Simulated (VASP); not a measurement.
# AlAs (R3m) in VASP: a series of runs

AlAs is run at these levels: PBEsol; tasks: electric field gradients.

Everything below comes from runs of VASP 6.6.1. Logs are shortened: lines on timing, memory, paths and dates and some standing lists are left out, and cuts for length are marked.

## (1) The cell of the first run

The structure is trigonal, space group R3m (No. 160). The conventional cell has a = 3.983 Å, b = 3.983 Å, c = 9.903 Å, α = 90.00°, β = 90.00°, γ = 120.00°. Al (site symmetry 3m) has 4 As at 2.44 to 2.48 Å within 3.2 Å. As (site symmetry 3m) has 4 Al at 2.44 to 2.48 Å within 3.2 Å.

## (2) Electric field gradients, PBEsol (equal xy, yz and zx shear strains of +1 %)

INCAR

```
  PREC = Accurate
  ENCUT = 400
  EDIFF = 1E-8
  ISMEAR = -1
  SIGMA = 0.05
  LREAL = False
  LASPH = True
  NELM = 120
  ALGO = Normal
  ISIF = 2
  LWAVE = False
  LCHARG = False
  GGA = PS
  LEFG = True
  NBANDS = 11
  GGA_COMPAT = False
```

KPOINTS

```
regular mesh
0
Gamma
  10 10 10
```

POSCAR

```
AlAs
1.0
    0.0283040000      2.8445520000      2.8445520000
    2.8445520000      0.0283040000      2.8445520000
    2.8445520000      2.8445520000      0.0283040000
Al As
1 1
Direct
    0.0000000000      0.0000000000      0.0000000000
    0.7500000000      0.7500000000      0.7500000000
```

Potentials or basis: VASP PAW PBE potentials, release 64 (Al, As).

Run with:

```console
> cat potpaw_PBE.64/Al/POTCAR potpaw_PBE.64/As/POTCAR > POTCAR
> mpirun -np 1 vasp_std > vasp.out
```

OUTCAR:

```text
PREC = Accurate
   ENCUT = 400
   EDIFF = 1E-8
   ISMEAR = -1
   LREAL = False
   LASPH = True
   NELM = 120
   ISIF = 2
   GGA = PS

 ion  position               nearest neighbor table
   1  0.000  0.000  0.000-   2 2.44   2 2.44   2 2.44   2 2.48
   2  0.750  0.750  0.750-   1 2.44   1 2.44   1 2.44   1 2.48

  LATTYP: Found a trigonal (rhomboedric) cell.
 ALAT       =     4.0229035879
 COS(alpha) =     0.5099250056

  Lattice vectors:

 A1 = (   0.0283040000,   2.8445520000,   2.8445520000)
 A2 = (   2.8445520000,   0.0283040000,   2.8445520000)
 A3 = (   2.8445520000,   2.8445520000,   0.0283040000)

Analysis of symmetry for initial positions (statically):
=====================================================================
 Subroutine PRICEL returns:
 Original cell was already a primitive cell.

 Routine SETGRP: Setting up the symmetry group for a
 trigonal (rhombohedral) supercell.

 Subroutine GETGRP returns: Found  6 space group operations
 (whereof  6 operations were pure point group operations)
 out of a pool of 12 trial point group operations.

The static configuration has the point symmetry C_3v.

Analysis of symmetry for dynamics (positions and initial velocities):
=====================================================================
 Subroutine PRICEL returns:
 Original cell was already a primitive cell.

 Routine SETGRP: Setting up the symmetry group for a
 trigonal (rhombohedral) supercell.

 Subroutine GETGRP returns: Found  6 space group operations
 (whereof  6 operations were pure point group operations)
 out of a pool of 12 trial point group operations.

The dynamic configuration has the point symmetry C_3v.

 Subroutine INISYM returns: Found  6 space group operations
 (whereof  6 operations are pure point group operations),
 and found     1 'primitive' translations

----------------------------------------------------------------------------------------

                                     Primitive cell

  volume of cell :      45.3462

  direct lattice vectors                    reciprocal lattice vectors
     0.028304000  2.844552000  2.844552000    -0.178420099  0.176662266  0.176662266
     2.844552000  0.028304000  2.844552000     0.176662266 -0.178420099  0.176662266
     2.844552000  2.844552000  0.028304000     0.176662266  0.176662266 -0.178420099

  length of vectors
     4.022903588  4.022903588  4.022903588     0.307006261  0.307006261  0.307006261

  position of ions in fractional coordinates (direct lattice)
     0.000000000  0.000000000  0.000000000
     0.750000000  0.750000000  0.750000000

  ion indices of the primitive-cell ions
   primitive index   ion index
                 1           1
                 2           2

----------------------------------------------------------------------------------------

 KPOINTS: regular mesh

Automatic generation of k-mesh.
 Grid dimensions read from file:
 generate k-points for:   10   10   10

 Generating k-lattice:

  Cartesian coordinates                     Fractional coordinates (reciprocal lattice)
    -0.017842010  0.017666227  0.017666227     0.100000000 -0.000000000 -0.000000000
     0.017666227 -0.017842010  0.017666227    -0.000000000  0.100000000 -0.000000000
     0.017666227  0.017666227 -0.017842010    -0.000000000 -0.000000000  0.100000000

  Length of vectors
     0.030700626  0.030700626  0.030700626

  Shift w.r.t. Gamma in fractional coordinates (k-lattice)
     0.000000000  0.000000000  0.000000000

 Subroutine IBZKPT returns following result:
 ===========================================

 Found    116 irreducible k-points:

 Following reciprocal coordinates:
            Coordinates               Weight
  0.000000  0.000000  0.000000      1.000000
  0.100000 -0.000000 -0.000000      6.000000
  0.200000 -0.000000 -0.000000      6.000000
  0.300000  0.000000  0.000000      6.000000
  0.400000 -0.000000 -0.000000      6.000000
  0.500000  0.000000  0.000000      3.000000
[... 16 lines left out ...]
  0.300000  0.300000  0.000000      6.000000
  0.400000  0.300000 -0.000000     12.000000
 [... further k-points ...]
   k-points           NKPTS =    116   k-points in BZ     NKDIM =    116   number of bands    NBANDS=     11
   number of dos      NEDOS =    301   number of ions     NIONS =      2
   total plane-waves  NPLWV =  21952
   dimension x,y,z NGX =    28 NGY =   28 NGZ =   28
   dimension x,y,z NGXF=    56 NGYF=   56 NGZF=   56
   ions per type =               1   1
   NGX,Y,Z   is equivalent  to a cutoff of  11.57, 11.57, 11.57 a.u.
   NGXF,Y,Z  is equivalent  to a cutoff of  23.14, 23.14, 23.14 a.u.
 SYSTEM =  unknown system
   PREC   = accura    normal or accurate (medium, high low for compatibility)
   ISTART =      0    job   : 0-new  1-cont  2-samecut
   ICHARG =      2    charge: 1-file 2-atom 10-const
   ISPIN  =      1    spin polarized calculation?
   LNONCOLLINEAR =      F non collinear calculations
   LSORBIT =      F    spin-orbit coupling
   LASPH  =      T    aspherical Exc in radial PAW
   ENCUT  =  400.0 eV  29.40 Ry    5.42 a.u.   6.56  6.56  6.56*2*pi/ulx,y,z
   NELM   =    120;   NELMIN=  2; NELMDL= -5     # of ELM steps
   EDIFF  = 0.1E-07   stopping-criterion for ELM
   LREAL  =      F    real-space projection
   EDIFFG = 0.1E-06   stopping-criterion for IOM
   NSW    =      0    number of steps for IOM
   IBRION =     -1    ionic relax: 0-MD 1-quasi-New 2-CG
   NFREE  =      0    steps in history (QN), initial steepest desc. (CG)
   ISIF   =      2    stress and relaxation
   ISYM   =      2    0-nonsym 1-usesym 2-fastsym
   POTIM  = 0.5000    time-step for ionic-motion
   TEBEG  =    0.0;   TEEND  =   0.0 temperature during run
   PSTRESS=    0.0 pullay stress
   NELECT =       8.0000    total number of electrons
   NUPDOWN=      -1.0000    fix difference up-down
   EMIN   =  10.00;   EMAX   =-10.00  energy-range for DOS
   EFERMI =   0.00;   METHOD = LEGACY
   ISMEAR =    -1;   SIGMA  =   0.05  broadening in eV -4-tet -1-fermi 0-gaus
   EFERMI_NEDOS =   21; number of points for ismear=-14 and -15
   IALGO  =     38    algorithm
   IMIX   =      4    mixing-type and parameters
     AMIX     =   0.40;   BMIX     =  1.00
     AMIX_MAG =   1.60;   BMIX_MAG =  1.00
  volume/ion in A,a.u.               =      22.67       153.01
  Fermi-wavevector in a.u.,A,eV,Ry     =   0.918173  1.735095 11.470277  0.843042
  Thomas-Fermi vector in A             =   2.043225
   LORBIT       =      0    0 simple, 1 ext, 2 COOP (PROOUT), +10 PAW based schemes
   GGA     = PS    functional components
   LHFCALC =     F    Hartree Fock is set to
   AEXX    =    0.0000 exact exchange contribution
   IVDW    =     0    specifies the selected vdW correction
   LEPSILON=     F    determine dielectric tensor
   LRPA    =     F    only Hartree local field effects (RPA)
 non-spin polarized calculation
  energy-cutoff  :      400.00
  volume of cell :       45.35
 maximum number of plane-waves:       869
 NGX is ok and might be reduce to    28
   NGX = 13   NGY = 13   NGZ = 13

 number of electron       7.9999999 magnetization

 Free energy of the ion-electron system (eV)
  ---------------------------------------------------
  ext. energy  EPLUGINS =         0.00000000
  ---------------------------------------------------
  free energy    TOTEN  =       -10.06115259 eV

  energy without entropy =      -10.06115257  energy(sigma->0) =      -10.06115258

 E-fermi :   4.4822     XC(G=0):  -9.1962

 val. band max:        3.8215085600   @ k =   0.0000   0.0000   0.0000
 cond. band min:       5.1185276806   @ k =   0.5000   0.5000  -0.0000
 fundamental gap:      1.2970191206
 Fermi energy:         4.4821983810

 k-point     1 :       0.0000    0.0000    0.0000
  band No.  band energies     occupation
      1      -8.0863      2.00000
      2       3.7620      2.00000
      3       3.8215      2.00000
      4       3.8215      2.00000
      5       5.7730      0.00000
      6       7.9432      0.00000
      7       8.1339      0.00000
      8       8.1339      0.00000
      9      12.5170      0.00000
     10      12.7955      0.00000
     11      12.7955      0.00000

 k-point     2 :       0.1000   -0.0000   -0.0000
  band No.  band energies     occupation
      1      -7.9865      2.00000
      2       2.7709      2.00000
      3       3.6611      2.00000
      4       3.7086      2.00000
      5       6.4024      0.00000
      6       8.1629      0.00000
      7       8.3068      0.00000
      8       8.3312      0.00000
      9      12.2847      0.00000
     10      12.3273      0.00000
     11      13.0506      0.00000

 k-point     3 :       0.2000   -0.0000   -0.0000
  band No.  band energies     occupation
      1      -7.7001      2.00000
      2       1.1704      2.00000
      3       3.4200      2.00000
      4       3.4547      2.00000
      5       6.4768      0.00000
      6       8.5055      0.00000
      7       8.6806      0.00000
      8       9.4587      0.00000
      9      11.8614      0.00000
     10      11.9600      0.00000
     11      13.2678      0.00000

 k-point     4 :       0.3000    0.0000    0.0000
  band No.  band energies     occupation
      1      -7.2771      2.00000
      2      -0.2933      2.00000
      3       3.1778      2.00000
      4       3.1976      2.00000
      5       6.1715      0.00000
      6       8.5778      0.00000
      7       8.7352      0.00000
      8      10.8732      0.00000
      9      12.3336      0.00000
     10      12.4967      0.00000
     11      12.9199      0.00000
[... 239 lines left out ...]
 k-point    22 :      -0.2000    0.2000    0.0000
  band No.  band energies     occupation
      1      -7.1278      2.00000
      2      -0.1171      2.00000
      3       1.6086      2.00000
      4       3.2494      2.00000
      5       7.3991      0.00000
      6       8.7850      0.00000
      7       9.0224      0.00000
      8       9.6763      0.00000
      9      10.9686      0.00000
     10      14.2432      0.00000
     11      15.6582      0.00000

 k-point    23 :       0.3000    0.3000    0.0000
  band No.  band energies     occupation
      1      -7.0047      2.00000
      2      -0.0916      2.00000
      3       2.1187      2.00000
      4       2.2043      2.00000
      5       5.9275      0.00000
      6       7.0227      0.00000
      7      11.3642      0.00000
      8      11.4199      0.00000
      9      12.0967      0.00000
     10      14.3698      0.00000
     11      16.8567      0.00000

 k-point    24 :       0.4000    0.3000   -0.0000
  band No.  band energies     occupation
      1      -6.6572      2.00000
      2      -0.7485      2.00000
      3       1.6874      2.00000
      4       1.9402      2.00000
      5       5.8643      0.00000
      6       7.0256      0.00000
      7      11.3146      0.00000
      8      11.7592      0.00000
      9      13.8470      0.00000
     10      15.2494      0.00000
     11      16.7175      0.00000

 [... further k-points ...]

------------------------ aborting loop because EDIFF is reached ----------------------------------------

  FORCE on cell =-STRESS in cart. coord.  units (eV):
  Direction    XX          YY          ZZ          XY          YZ          ZX
  --------------------------------------------------------------------------------------
  -------------------------------------------------------------------------------------
  Total        0.2353673      0.2353673      0.2353673     -0.2148851     -0.2148851     -0.2148851
  in kB        8.3160230      8.3160230      8.3160230     -7.5923456     -7.5923456     -7.5923456
  external PRESSURE =       8.3160230 kB  Pullay stress =       0.0000000 kB

 VOLUME and BASIS-vectors are now :
 -----------------------------------------------------------------------------
  energy-cutoff  :      400.00
  volume of cell :       45.35
      direct lattice vectors                 reciprocal lattice vectors
     0.028304000  2.844552000  2.844552000    -0.178420099  0.176662266  0.176662266
     2.844552000  0.028304000  2.844552000     0.176662266 -0.178420099  0.176662266
     2.844552000  2.844552000  0.028304000     0.176662266  0.176662266 -0.178420099

 POSITION                                       TOTAL-FORCE (eV/Angst)
 -----------------------------------------------------------------------------------
      0.00000      0.00000      0.00000        -0.078591     -0.078591     -0.078591
      4.28806      4.28806      4.28806         0.078591      0.078591      0.078591
 -----------------------------------------------------------------------------------
    total drift:                               -0.000008     -0.000008     -0.000008

  FREE ENERGIE OF THE ION-ELECTRON SYSTEM (eV)
  ---------------------------------------------------
  free  energy   TOTEN  =       -10.0611525930 eV

  energy  without entropy=      -10.0611525657  energy(sigma->0) =      -10.06115258

 Electric field gradients (V/A^2)
---------------------------------------------------------------------
 ion       V_xx      V_yy      V_zz      V_xy      V_xz      V_yz
---------------------------------------------------------------------
   1      -0.000    -0.000     0.000     1.488     1.488     1.488
   2       0.000    -0.000     0.000     5.071     5.071     5.071
---------------------------------------------------------------------

 Electric field gradients after diagonalization (V/A^2)
 (convention: |V_zz| > |V_xx| > |V_yy|)
----------------------------------------------------------------------
 ion       V_xx      V_yy      V_zz     asymmetry (V_yy - V_xx)/ V_zz
----------------------------------------------------------------------
   1      -1.488    -1.488     2.976       0.000
   2      -5.071    -5.071    10.143       0.000
----------------------------------------------------------------------

           NMR quadrupolar parameters

 Cq : quadrupolar parameter    Cq=e*Q*V_zz/h
 eta: asymmetry parameters     (V_yy - V_xx)/ V_zz
 Q  : nuclear electric quadrupole moment in mb (millibarn)
----------------------------------------------------------------------
 ion       Cq(MHz)       eta       Q (mb)
----------------------------------------------------------------------
   1       0.007       0.000       1.000
   2       0.025       0.000       1.000
----------------------------------------------------------------------
```

Wall time 30 s (1 thread of Intel Xeon 6975P-C (Granite Rapids), shared host); peak memory 0.18 GiB.

What came out:

```yaml
Free_energy: -10.0612 eV
Pressure: 0.8 GPa
Largest_force: 0.136 eV/Å
Band_gap_on_the_k_mesh: 1.30 eV (least direct gap 1.95 eV)
Largest_electric_field_gradient_by_atom: Al +3.0; As +10.1 V/Å²
```

Forces on the atoms (eV/Å):
```
Al  -0.079 -0.079 -0.079
As   0.079  0.079  0.079
```

Electric field gradients, principal values (V/Å²):
```csv
atom,least,middle,greatest (by size)
1 Al,-1.488,-1.488,2.976
2 As,-5.071,-5.071,10.143
```

Caveat: the cell differs from its parent crystal (equal xy, yz and zx shear strains of +1 %); without QUAD_EFG the Cq values of the log hold for a quadrupole moment of 1 mb, not for the nuclei; the PAW data sets were made with another functional, which shifts forces and pressure a little.

[end of part 1 of 2]
